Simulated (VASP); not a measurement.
# Cr (Im-3m) in VASP: further runs, part 2 of 2

VASP 6.6.1.

### 6 Relaxation of cell and atoms, LDA

INCAR

```
ALGO = Fast ; EDIFF = 1E-7
EDIFFG = -0.005 ; ENCUT = 600
IBRION = 2 ; ISIF = 3
ISMEAR = 0 ; LASPH = T
LCHARG = F ; LREAL = F
LWAVE = F ; NELM = 80
NSW = 100 ; PREC = Accurate
SIGMA = 0.1
```

KPOINTS

```
k-points
0
Gamma
  20 20 20
```

POSCAR

```
Cr
1.0
   -1.3950595363      1.3950595363      1.3950595363
    1.3950595363     -1.3950595363      1.3950595363
    1.3950595363      1.3950595363     -1.3950595363
Cr
1
Direct
    0.0000000000      0.0000000000      0.0000000000
```

Potentials or basis: VASP PAW LDA potentials, release 64 (Cr_pv).

Launch:

```
cat potpaw_LDA.64/Cr_pv/POTCAR > POTCAR
mpirun -np 1 vasp_std > vasp.out
```

OUTCAR:

```text
EDIFF = 1E-7
   EDIFFG = -0.005
   ENCUT = 600
   IBRION = 2
   ISIF = 3
   ISMEAR = 0
   LASPH = T
   LREAL = F
   NELM = 80
   NSW = 100
   PREC = Accurate

 ion  position               nearest neighbor table
   1  0.000  0.000  0.000-

  LATTYP: Found a body centered cubic cell.
 ALAT       =     2.7901190726

  Lattice vectors:

 A1 = (  -1.3950595363,   1.3950595363,   1.3950595363)
 A2 = (   1.3950595363,  -1.3950595363,   1.3950595363)
 A3 = (   1.3950595363,   1.3950595363,  -1.3950595363)

Analysis of symmetry for initial positions (statically):
=====================================================================
 Subroutine PRICEL returns:
 Original cell was already a primitive cell.

 Routine SETGRP: Setting up the symmetry group for a
 body centered cubic supercell.

 Subroutine GETGRP returns: Found 48 space group operations
 (whereof 48 operations were pure point group operations)
 out of a pool of 48 trial point group operations.

The static configuration has the point symmetry O_h .

Analysis of symmetry for dynamics (positions and initial velocities):
=====================================================================
 Subroutine PRICEL returns:
 Original cell was already a primitive cell.

 Routine SETGRP: Setting up the symmetry group for a
 body centered cubic supercell.

 Subroutine GETGRP returns: Found 48 space group operations
 (whereof 48 operations were pure point group operations)
 out of a pool of 48 trial point group operations.

The dynamic configuration has the point symmetry O_h .

 Subroutine INISYM returns: Found 48 space group operations
 (whereof 48 operations are pure point group operations),
 and found     1 'primitive' translations

----------------------------------------------------------------------------------------

                                     Primitive cell

  volume of cell :      10.8602

  direct lattice vectors                    reciprocal lattice vectors
    -1.395059536  1.395059536  1.395059536     0.000000000  0.358407643  0.358407643
[... 127 lines left out ...]

 Free energy of the ion-electron system (eV)
  ---------------------------------------------------
  ext. energy  EPLUGINS =         0.00000000
  ---------------------------------------------------
  free energy    TOTEN  =       -10.63207139 eV

  energy without entropy =      -10.62871105  energy(sigma->0) =      -10.63039122

------------------------ aborting loop because EDIFF is reached ----------------------------------------

  FORCE on cell =-STRESS in cart. coord.  units (eV):
  Direction    XX          YY          ZZ          XY          YZ          ZX
  --------------------------------------------------------------------------------------
  -------------------------------------------------------------------------------------
  Total       -0.0379702     -0.0379702     -0.0379702     -0.0000000     -0.0000000      0.0000000
  in kB       -5.6016437     -5.6016437     -5.6016437     -0.0000000     -0.0000000      0.0000000
  external PRESSURE =      -5.6016437 kB  Pullay stress =       0.0000000 kB
[... 57 lines left out ...]
--------------------------------------- Ionic step        3  -------------------------------------------

 number of electron      12.0000008 magnetization

 Free energy of the ion-electron system (eV)
  ---------------------------------------------------
  ext. energy  EPLUGINS =         0.00000000
  ---------------------------------------------------
  free energy    TOTEN  =       -10.63210828 eV

  energy without entropy =      -10.62874620  energy(sigma->0) =      -10.63042724

 E-fermi :  11.7464     XC(G=0): -14.3783

 val. band max:       11.7365841773   @ k =   0.1000   0.0500   0.0500
 cond. band min:      11.7665150937   @ k =   0.1500   0.0500   0.0000
 fundamental gap:      0.0299309164
 Fermi energy:        11.7463671092

 k-point     1 :       0.0000    0.0000    0.0000
  band No.  band energies     occupation
      1     -30.5147      2.00000
      2     -30.5147      2.00000
      3     -30.5147      2.00000
      4       3.7280      2.00000
      5      10.7233      2.00000
      6      10.7233      2.00000
      7      10.7233      2.00000
      8      12.9023      0.00000
      9      12.9023      0.00000
     10      17.1141      0.00000
[... 287 lines left out ...]
 k-point    24 :       0.2500    0.1000    0.0000
  band No.  band energies     occupation
      1     -31.2935      2.00000
      2     -30.7632      2.00000
      3     -30.5595      2.00000
      4       6.9614      2.00000
      5       9.5741      2.00000
      6      10.2090      2.00000
      7      12.5135      0.00000
      8      13.2266      0.00000
      9      13.6680      0.00000
     10      17.1138      0.00000

 [... further k-points ...]

------------------------ aborting loop because EDIFF is reached ----------------------------------------

  FORCE on cell =-STRESS in cart. coord.  units (eV):
  Direction    XX          YY          ZZ          XY          YZ          ZX
  --------------------------------------------------------------------------------------
  -------------------------------------------------------------------------------------
  Total       -0.0031809     -0.0031809     -0.0031809     -0.0000000     -0.0000000      0.0000000
  in kB       -0.4701300     -0.4701300     -0.4701300     -0.0000000     -0.0000000      0.0000000
  external PRESSURE =      -0.4701300 kB  Pullay stress =       0.0000000 kB
[... 16 lines left out ...]
  FREE ENERGIE OF THE ION-ELECTRON SYSTEM (eV)
  ---------------------------------------------------
  free  energy   TOTEN  =       -10.6321082830 eV

  energy  without entropy=      -10.6287462016  energy(sigma->0) =      -10.63042724

 reached required accuracy - stopping structural energy minimisation
```

Run time: 53 s. Hardware: 1 thread of Intel Xeon Platinum 8259CL at 2.50GHz (Skylake/Cascade Lake), shared host; peak memory 0.15 GiB.

Results:

| Property | Result |
| --- | --- |
| Free energy | -10.6321 eV |
| Relaxed volume | 10.84 Å³/atom |
| Relaxed cell | a = 2.415 Å, b = 2.415 Å, c = 2.415 Å, α = 109.47°, β = 109.47°, γ = 109.47° |
| Space group after relaxing (to 0.05 Å) | Im-3m (No. 229) |
| Energy gained by relaxing | 0.0 meV/atom |
| Ionic steps | 3 |
| Pressure after relaxing | 0.0 GPa |
| Band gap on the k mesh | zero (band 6 reaches 14.43 eV, above the bottom of band 7 at 10.72 eV) |

Final structure:
```
Cr
1.0
    -1.39420    1.39420    1.39420
     1.39420   -1.39420    1.39420
     1.39420    1.39420   -1.39420
Cr
1
Direct
  0.00000 0.00000 0.00000
```

Caveat: the run has no spin polarisation. Spin polarisation is off, so any magnetic state and its effect on volume and gap are missing.

### 7 Overview

```csv
task,cell,k mesh,cutoff (eV),gap on the mesh (eV),pressure (GPa),relaxed volume (Å³/atom)
single point,"a = 2.416 Å, angles 109.5°, 1 atom",10 × 10 × 10,520,none,0.0,-
relaxation of cell and atoms,"relaxed from a = 2.498 Å, angles 109.5°, 1 atom",10 × 10 × 10,600,none,-0.3,10.87
single point,"a = 2.415 Å, angles 109.5°, 1 atom",20 × 20 × 20,520,none,0.1,-
relaxation of cell and atoms,"relaxed from a = 2.416 Å, angles 109.5°, 1 atom",20 × 20 × 20,600,none,0.0,10.84
```

Alike in all rows: level LDA; potentials or basis VASP PAW LDA potentials, release 64 (Cr_pv); no spin polarisation; smearing gaussian 0.1 eV.

Caveats: the run has no spin polarisation.

Total energies depend on the potentials used, so only differences within one code and one set of settings carry meaning.
